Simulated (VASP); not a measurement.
# AlN (Cm) in VASP: further runs

Runs on AlN. Level: PBEsol. Tasks: single point.

All numbers are computed with VASP 6.6.1; they aren't measurements. Logs are shortened: lines on timing, memory, paths and dates and some standing lists are left out, and cuts for length are marked.

**1. The cell of the first run**

The structure is monoclinic, space group Cm (No. 8). Conventional cell: a = 6.190 Å, b = 6.190 Å, c = 4.377 Å, α = 90.00°, β = 90.00°, γ = 90.00°. Al (site symmetry m) has 3 N at 1.73 to 1.95 Å and 2 Al at 2.38 Å within 2.4 Å. Al (site symmetry 1) has 4 N at 1.90 Å and 1 Al at 2.38 Å within 2.5 Å. Al (site symmetry m) has 4 N at 1.90 Å and 1 Al at 2.54 Å within 2.6 Å. Within 2.5 Å of N (site symmetry m) lie 4 Al at 1.90 to 1.95 Å. N (site symmetry 1) has 4 Al at 1.73 to 1.90 Å within 2.3 Å. N (site symmetry m) has 3 Al at 1.90 Å within 2.5 Å.

**2. Single point, PBEsol (atom 1 (Al) moved by -0.630 Å along [1 1 0] and -0.630 Å along [0 0 1])**

Contents of INCAR:

```
ALGO     = Normal         # electronic algorithm
EDIFF    = 1E-7           # SCF threshold, eV
ENCUT    = 520            # plane-wave cutoff, eV
GGA      = PS             # functional
ISIF     = 2              # what is computed and relaxed
ISMEAR   = 0              # smearing method
LASPH    = T              # aspherical terms in the spheres
LCHARG   = F              # write CHGCAR
LREAL    = F              # projectors in reciprocal space
LWAVE    = F              # write WAVECAR
NBANDS   = 26             # bands
NELM     = 100            # most SCF steps
PREC     = Accurate       # precision mode
SIGMA    = 0.05           # smearing width, eV
```

Contents of KPOINTS:

```
k-points
0
Gamma
  6 6 6
```

Contents of POSCAR:

```
AlN
1.0
    4.3771405283      0.0000000000      0.0000000000
    0.0000000000     -4.3771405283      0.0000000000
    0.0000000000      0.0000000000     -4.3771405283
Al N
4 4
Direct
   -0.1017735824      0.1439295805     -0.1017735824
    0.5000000000      0.5000000000      0.0000000000
    0.5000000000      0.0000000000      0.5000000000
    0.0000000000      0.5000000000      0.5000000000
    0.7500000000      0.7500000000      0.7500000000
    0.2500000000      0.2500000000      0.7500000000
    0.2500000000      0.7500000000      0.2500000000
    0.7500000000      0.2500000000      0.2500000000
```

Potentials or basis: VASP PAW PBE potentials, release 64 (Al, N).

The run is started by

```
$ cat potpaw_PBE.64/Al/POTCAR potpaw_PBE.64/N/POTCAR > POTCAR
$ mpirun -np 1 vasp_std > vasp.out
```

OUTCAR:

```text
EDIFF = 1E-7
   ENCUT = 520
   GGA = PS
   ISIF = 2
   ISMEAR = 0
   LASPH = T
   LREAL = F
   NELM = 100
   PREC = Accurate

 ion  position               nearest neighbor table
   1  0.898  0.144  0.898-   6 1.73   8 1.73   5 1.95   4 2.38   2 2.38   3 2.54   4 3.09   2 3.09
                             3 3.22   3 3.22   2 3.34   4 3.34
   2  0.500  0.500  0.000-   5 1.90   6 1.90   7 1.90   8 1.90   1 2.38   1 3.09   4 3.10   3 3.10
                             4 3.10   3 3.10   3 3.10   3 3.10   4 3.10   4 3.10   1 3.34
   3  0.500  0.000  0.500-   5 1.90   6 1.90   7 1.90   8 1.90   1 2.54   2 3.10   4 3.10   2 3.10
                             2 3.10   4 3.10   2 3.10   4 3.10   4 3.10   1 3.22   1 3.22
   4  0.000  0.500  0.500-   5 1.90   6 1.90   7 1.90   8 1.90   1 2.38   1 3.09   3 3.10   2 3.10
                             2 3.10   3 3.10   2 3.10   3 3.10   2 3.10   3 3.10   1 3.34
   5  0.750  0.750  0.750-   2 1.90   3 1.90   4 1.90   1 1.95
   6  0.250  0.250  0.750-   1 1.73   2 1.90   3 1.90   4 1.90
   7  0.250  0.750  0.250-   2 1.90   3 1.90   4 1.90
   8  0.750  0.250  0.250-   1 1.73   2 1.90   3 1.90   4 1.90

  LATTYP: Found a simple cubic cell.
 ALAT       =     4.3771405283

  Lattice vectors:

 A1 = (   4.3771405283,   0.0000000000,   0.0000000000)
 A2 = (   0.0000000000,  -4.3771405283,   0.0000000000)
 A3 = (   0.0000000000,   0.0000000000,  -4.3771405283)

Analysis of symmetry for initial positions (statically):
=====================================================================
 Subroutine PRICEL returns:
 Original cell was already a primitive cell.

 Routine SETGRP: Setting up the symmetry group for a
 simple cubic supercell.

 Subroutine GETGRP returns: Found  2 space group operations
 (whereof  2 operations were pure point group operations)
 out of a pool of 48 trial point group operations.

The static configuration has the point symmetry C_1h.

Analysis of symmetry for dynamics (positions and initial velocities):
=====================================================================
 Subroutine PRICEL returns:
 Original cell was already a primitive cell.

 Routine SETGRP: Setting up the symmetry group for a
 simple cubic supercell.

 Subroutine GETGRP returns: Found  2 space group operations
 (whereof  2 operations were pure point group operations)
 out of a pool of 48 trial point group operations.

The dynamic configuration has the point symmetry C_1h.

 Subroutine INISYM returns: Found  2 space group operations
 (whereof  2 operations are pure point group operations),
 and found     1 'primitive' translations

----------------------------------------------------------------------------------------

                                     Primitive cell

  volume of cell :      83.8632

  direct lattice vectors                    reciprocal lattice vectors
     4.377140528  0.000000000  0.000000000     0.228459652  0.000000000  0.000000000
     0.000000000 -4.377140528  0.000000000     0.000000000 -0.228459652  0.000000000
     0.000000000  0.000000000 -4.377140528     0.000000000  0.000000000 -0.228459652

  length of vectors
     4.377140528  4.377140528  4.377140528     0.228459652  0.228459652  0.228459652

  position of ions in fractional coordinates (direct lattice)
     0.898226418  0.143929581  0.898226418
     0.500000000  0.500000000  0.000000000
     0.500000000  0.000000000  0.500000000
     0.000000000  0.500000000  0.500000000
     0.750000000  0.750000000  0.750000000
     0.250000000  0.250000000  0.750000000
     0.250000000  0.750000000  0.250000000
     0.750000000  0.250000000  0.250000000

  ion indices of the primitive-cell ions
   primitive index   ion index
                 1           1
                 2           2
                 3           3
                 4           4
                 5           5
                 6           6
                 7           7
                 8           8

----------------------------------------------------------------------------------------

 KPOINTS: k-points

Automatic generation of k-mesh.
 Grid dimensions read from file:
 generate k-points for:    6    6    6

 Generating k-lattice:

  Cartesian coordinates                     Fractional coordinates (reciprocal lattice)
     0.038076609  0.000000000  0.000000000     0.166666667  0.000000000  0.000000000
     0.000000000 -0.038076609  0.000000000     0.000000000  0.166666667  0.000000000
     0.000000000  0.000000000 -0.038076609     0.000000000  0.000000000  0.166666667

  Length of vectors
     0.038076609  0.038076609  0.038076609

  Shift w.r.t. Gamma in fractional coordinates (k-lattice)
     0.000000000  0.000000000  0.000000000

 Subroutine IBZKPT returns following result:
 ===========================================

 Found     68 irreducible k-points:

 Following reciprocal coordinates:
            Coordinates               Weight
  0.000000  0.000000  0.000000      1.000000
  0.166667  0.000000  0.000000      4.000000
  0.000000  0.166667  0.000000      2.000000
  0.333333  0.000000  0.000000      4.000000
  0.000000  0.333333  0.000000      2.000000
  0.500000  0.000000  0.000000      2.000000
[... 16 lines left out ...]
 -0.333333  0.333333  0.000000      4.000000
 -0.333333  0.000000  0.333333      2.000000
 [... further k-points ...]
   k-points           NKPTS =     68   k-points in BZ     NKDIM =     68   number of bands    NBANDS=     26
   number of dos      NEDOS =    301   number of ions     NIONS =      8
   total plane-waves  NPLWV =  46656
   dimension x,y,z NGX =    36 NGY =   36 NGZ =   36
   dimension x,y,z NGXF=    72 NGYF=   72 NGZF=   72
   ions per type =               4   4
   NGX,Y,Z   is equivalent  to a cutoff of  13.67, 13.67, 13.67 a.u.
   NGXF,Y,Z  is equivalent  to a cutoff of  27.35, 27.35, 27.35 a.u.
 SYSTEM =  unknown system
   PREC   = accura    normal or accurate (medium, high low for compatibility)
   ISTART =      0    job   : 0-new  1-cont  2-samecut
   ICHARG =      2    charge: 1-file 2-atom 10-const
   ISPIN  =      1    spin polarized calculation?
   LNONCOLLINEAR =      F non collinear calculations
   LSORBIT =      F    spin-orbit coupling
   LASPH  =      T    aspherical Exc in radial PAW
   ENCUT  =  520.0 eV  38.22 Ry    6.18 a.u.   8.14  8.14  8.14*2*pi/ulx,y,z
   NELM   =    100;   NELMIN=  2; NELMDL= -5     # of ELM steps
   EDIFF  = 0.1E-06   stopping-criterion for ELM
   LREAL  =      F    real-space projection
   EDIFFG = 0.1E-05   stopping-criterion for IOM
   NSW    =      0    number of steps for IOM
   IBRION =     -1    ionic relax: 0-MD 1-quasi-New 2-CG
   NFREE  =      0    steps in history (QN), initial steepest desc. (CG)
   ISIF   =      2    stress and relaxation
   ISYM   =      2    0-nonsym 1-usesym 2-fastsym
   POTIM  = 0.5000    time-step for ionic-motion
   TEBEG  =    0.0;   TEEND  =   0.0 temperature during run
   PSTRESS=    0.0 pullay stress
   NELECT =      32.0000    total number of electrons
   NUPDOWN=      -1.0000    fix difference up-down
   EMIN   =  10.00;   EMAX   =-10.00  energy-range for DOS
   EFERMI =   0.00;   METHOD = LEGACY
   ISMEAR =     0;   SIGMA  =   0.05  broadening in eV -4-tet -1-fermi 0-gaus
   EFERMI_NEDOS =   21; number of points for ismear=-14 and -15
   IALGO  =     38    algorithm
   IMIX   =      4    mixing-type and parameters
     AMIX     =   0.40;   BMIX     =  1.00
     AMIX_MAG =   1.60;   BMIX_MAG =  1.00
  volume/ion in A,a.u.               =      10.48        70.74
  Fermi-wavevector in a.u.,A,eV,Ry     =   1.187411  2.243881 19.183459  1.409944
  Thomas-Fermi vector in A             =   2.323563
   LORBIT       =      0    0 simple, 1 ext, 2 COOP (PROOUT), +10 PAW based schemes
   GGA     = PS    functional components
   LHFCALC =     F    Hartree Fock is set to
   AEXX    =    0.0000 exact exchange contribution
   IVDW    =     0    specifies the selected vdW correction
   LEPSILON=     F    determine dielectric tensor
   LRPA    =     F    only Hartree local field effects (RPA)
 non-spin polarized calculation
 Gauss-broadening in eV      SIGMA  =   0.05
  energy-cutoff  :      520.00
  volume of cell :       83.86
 maximum number of plane-waves:      2301
 NGX is ok and might be reduce to    36

 number of electron      31.9999993 magnetization

 Free energy of the ion-electron system (eV)
  ---------------------------------------------------
  ext. energy  EPLUGINS =         0.00000000
  ---------------------------------------------------
  free energy    TOTEN  =       -58.12776281 eV

  energy without entropy =      -58.12507666  energy(sigma->0) =      -58.12641974

 E-fermi :   6.9376     XC(G=0): -11.0931

 val. band max:        6.9312207460   @ k =  -0.1667   0.0000   0.1667
 cond. band min:       6.9404162205   @ k =  -0.3333   0.3333   0.3333
 fundamental gap:      0.0091954745
 Fermi energy:         6.9376371399

 k-point     1 :       0.0000    0.0000    0.0000
  band No.  band energies     occupation
      1      -9.5937      2.00000
      2      -7.2846      2.00000
      3      -6.8932      2.00000
      4      -5.3618      2.00000
      5       0.1016      2.00000
      6       0.1366      2.00000
[... 18 lines left out ...]
     25      17.5824      0.00000
     26      18.4958      0.00000

 k-point     2 :       0.1667    0.0000    0.0000
  band No.  band energies     occupation
      1      -9.4664      2.00000
      2      -7.4226      2.00000
      3      -6.9149      2.00000
      4      -5.4198      2.00000
      5       0.2389      2.00000
      6       0.3120      2.00000
[... 18 lines left out ...]
     25      17.4729      0.00000
     26      17.9807      0.00000

 k-point     3 :       0.0000    0.1667    0.0000
  band No.  band energies     occupation
      1      -9.4790      2.00000
      2      -7.2746      2.00000
      3      -7.0663      2.00000
      4      -5.4006      2.00000
      5       0.2548      2.00000
      6       0.2795      2.00000
[... 18 lines left out ...]
     25      17.3148      0.00000
     26      18.1305      0.00000

 k-point     4 :       0.3333    0.0000    0.0000
  band No.  band energies     occupation
      1      -9.1099      2.00000
      2      -7.8545      2.00000
      3      -6.9253      2.00000
      4      -5.4949      2.00000
      5       0.5844      2.00000
      6       0.6932      2.00000
[... 18 lines left out ...]
     25      16.9833      0.00000
     26      17.3533      0.00000
[... 496 lines left out ...]
      1      -8.6757      2.00000
      2      -7.8981      2.00000
      3      -7.2558      2.00000
      4      -5.6561      2.00000
      5      -0.3062      2.00000
      6       1.3065      2.00000
[... 18 lines left out ...]
     25      16.5155      0.00000
     26      17.1571      0.00000

 k-point    23 :      -0.3333    0.3333    0.0000
  band No.  band energies     occupation
      1      -8.7403      2.00000
      2      -7.7538      2.00000
      3      -7.3429      2.00000
      4      -5.6295      2.00000
      5      -0.2363      2.00000
      6       1.1348      2.00000
[... 18 lines left out ...]
     25      16.3062      0.00000
     26      17.0729      0.00000

 k-point    24 :      -0.3333    0.0000    0.3333
  band No.  band energies     occupation
      1      -8.6848      2.00000
      2      -7.8676      2.00000
      3      -7.2724      2.00000
      4      -5.6646      2.00000
      5      -0.3856      2.00000
      6       1.2968      2.00000
[... 18 lines left out ...]
     25      16.7070      0.00000
     26      16.8942      0.00000

 [... further k-points ...]

------------------------ aborting loop because EDIFF is reached ----------------------------------------

  FORCE on cell =-STRESS in cart. coord.  units (eV):
  Direction    XX          YY          ZZ          XY          YZ          ZX
  --------------------------------------------------------------------------------------
  -------------------------------------------------------------------------------------
  Total        6.5914272      1.3567029      6.5914272      0.9286708     -0.9286707      2.2584496
  in kB      125.9269180     25.9193362    125.9269180     17.7419313    -17.7419292     43.1468911
  external PRESSURE =      92.5910574 kB  Pullay stress =       0.0000000 kB

 VOLUME and BASIS-vectors are now :
 -----------------------------------------------------------------------------
  energy-cutoff  :      520.00
  volume of cell :       83.86
      direct lattice vectors                 reciprocal lattice vectors
     4.377140528  0.000000000  0.000000000     0.228459652  0.000000000  0.000000000
     0.000000000 -4.377140528  0.000000000     0.000000000 -0.228459652  0.000000000
     0.000000000  0.000000000 -4.377140528     0.000000000  0.000000000 -0.228459652

 POSITION                                       TOTAL-FORCE (eV/Angst)
 -----------------------------------------------------------------------------------
      3.93166     -0.63000     -3.93166         2.523509      6.662352     -2.523509
      2.18857     -2.18857      0.00000        -2.898553     -3.166335     -1.567761
      2.18857      0.00000     -2.18857        -2.119916      1.695982      2.119916
      0.00000     -2.18857     -2.18857         1.567761     -3.166335      2.898553
      3.28286     -3.28286     -3.28286        -0.098518     -0.530139      0.098518
      1.09429     -1.09429     -3.28286         1.569856     -1.040870      1.076555
      1.09429     -3.28286     -1.09429         0.532417      0.586214     -0.532417
      3.28286     -1.09429     -1.09429        -1.076555     -1.040870     -1.569856
 -----------------------------------------------------------------------------------
    total drift:                               -0.000171     -0.000063      0.000171

  FREE ENERGIE OF THE ION-ELECTRON SYSTEM (eV)
  ---------------------------------------------------
  free  energy   TOTEN  =       -58.1277628106 eV

  energy  without entropy=      -58.1250766627  energy(sigma->0) =      -58.12641974
```

Run time: 2.3 min. Hardware: 1 thread of Intel Xeon Platinum 8375C at 2.90GHz (Ice Lake), shared host; peak memory 0.26 GiB.

What came out:

```
Free energy            : -58.1278 eV
Pressure               : 9.3 GPa
Largest force          : 7.558 eV/Å
Band gap on the k mesh : zero (bands 16 and 17 overlap by 0.36 eV)
```

Forces on the atoms (eV/Å):
```
Al   2.524  6.662 -2.524
Al  -2.899 -3.166 -1.568
Al  -2.120  1.696  2.120
Al   1.568 -3.166  2.899
N   -0.099 -0.530  0.099
N    1.570 -1.041  1.077
N    0.532  0.586 -0.532
N   -1.077 -1.041 -1.570
```

Levels at points of the mesh, in eV from the Fermi level:
```tsv
k point	band 13	band 14	band 15	band 16	band 17	band 18	band 19	band 20
(0.00, 0.00, 0.00)	-2.67	-1.45	-0.96	-0.93	0.09	3.00	3.34	3.52
(0.50, 0.00, 0.00)	-2.58	-2.50	-1.53	-0.66	1.28	5.26	5.73	5.87
(0.00, 0.50, 0.00)	-2.96	-2.69	-1.41	-0.57	1.61	5.45	5.61	5.78
(0.50, 0.50, 0.00)	-2.19	-1.66	-1.26	-0.36	3.07	5.32	6.66	7.29
(0.50, 0.00, 0.50)	-2.22	-2.02	-1.11	-0.21	2.88	5.31	6.66	7.17
(0.50, 0.50, 0.50)	-1.52	-0.97	-0.92	0.21	4.12	4.33	4.59	5.93
```

Caveat: the cell differs from its parent crystal (atom 1 (Al) moved by -0.630 Å along [1 1 0] and -0.630 Å along [0 0 1]); the stress differs along the axes, from 3 to 13 GPa; semilocal functionals underestimate gaps, and a narrow one can read as zero; the PAW data sets were made with another functional, which shifts forces and pressure a little.

**3. Single point, PBEsol (atom 1 (Al) moved by -0.378 Å along [1 1 0] and -0.630 Å along [0 0 1])**

Contents of INCAR:

```
SYSTEM = AlN
PREC = Accurate ; ENCUT = 520
EDIFF = 1E-6 ; ISMEAR = 0
SIGMA = 0.05 ; LREAL = .FALSE.
LASPH = .TRUE. ; NELM = 60
ALGO = Normal ; ISIF = 2
LWAVE = .FALSE. ; LCHARG = .FALSE.
GGA = PS ; NBANDS = 26
```

Contents of KPOINTS:

```
Automatic mesh
0
G
  6 6 6
  0 0 0
```

Changes to POSCAR since step 2:

```diff
@@ -8,3 +8,3 @@
 Direct
-   -0.1017735824      0.1439295805     -0.1017735824
+   -0.0610641494      0.1439295805     -0.0610641494
     0.5000000000      0.5000000000      0.0000000000
```

Potentials or basis: VASP PAW PBE potentials, release 64 (Al, N).

The run is started by

```
$ cat potpaw_PBE.64/Al/POTCAR potpaw_PBE.64/N/POTCAR > POTCAR
$ mpirun -np 1 vasp_std > vasp.out
```

Run time: 2.7 min. Hardware: 1 thread of Intel Xeon Platinum 8375C at 2.90GHz (Ice Lake), shared host; peak memory 0.26 GiB.

The run converged. Its results:

```
Free energy            : -58.7184 eV
Pressure               : 10.2 GPa
Largest force          : 8.295 eV/Å
Band gap on the k mesh : zero (bands 16 and 17 overlap by 0.16 eV)
```

Forces on the atoms (eV/Å):
```
Al   0.943  8.187 -0.943
Al  -2.003 -2.926 -1.104
Al  -1.277  1.710  1.277
Al   1.104 -2.926  2.003
N    0.132 -0.785 -0.132
N    3.109 -1.752  2.236
N    0.229  0.244 -0.229
N   -2.236 -1.752 -3.109
```

Stress tensor (GPa, compression positive):
```
16.63  1.55 10.29
 1.55 -2.55 -1.55
10.29 -1.55 16.63
```

Levels at points of the mesh, in eV from the Fermi level:
| k point | band 12 | band 13 | band 14 | band 15 | band 16 | band 17 | band 18 | band 19 | band 20 | band 21 |
| --- | --- | --- | --- | --- | --- | --- | --- | --- | --- | --- |
| (0.00, 0.00, 0.00) | -2.64 | -2.54 | -0.94 | -0.92 | -0.65 | 0.02 | 2.38 | 3.34 | 3.54 | 6.14 |
| (0.50, 0.00, 0.00) | -2.69 | -2.50 | -2.24 | -1.60 | -0.85 | 1.87 | 4.72 | 5.77 | 5.90 | 7.44 |
| (0.00, 0.50, 0.00) | -3.28 | -3.14 | -2.83 | -1.32 | -0.59 | 2.37 | 5.00 | 5.64 | 5.80 | 7.46 |
| (0.50, 0.50, 0.00) | -2.62 | -2.23 | -1.55 | -1.31 | -0.54 | 3.76 | 6.06 | 6.50 | 7.24 | 7.57 |
| (0.50, 0.00, 0.50) | -3.21 | -2.37 | -2.37 | -0.97 | -0.17 | 3.50 | 6.16 | 6.60 | 6.97 | 7.63 |
| (0.50, 0.50, 0.50) | -1.71 | -1.45 | -0.99 | -0.83 | 0.14 | 4.47 | 5.09 | 5.47 | 5.84 | 6.67 |

Caveat: the cell differs from its parent crystal (atom 1 (Al) moved by -0.378 Å along [1 1 0] and -0.630 Å along [0 0 1]); the stress differs along the axes, from -3 to 17 GPa; semilocal functionals underestimate gaps, and a narrow one can read as zero; the PAW data sets were made with another functional, which shifts forces and pressure a little.

The gap in the log of VASP goes by the Fermi energy; the results here count the filled bands.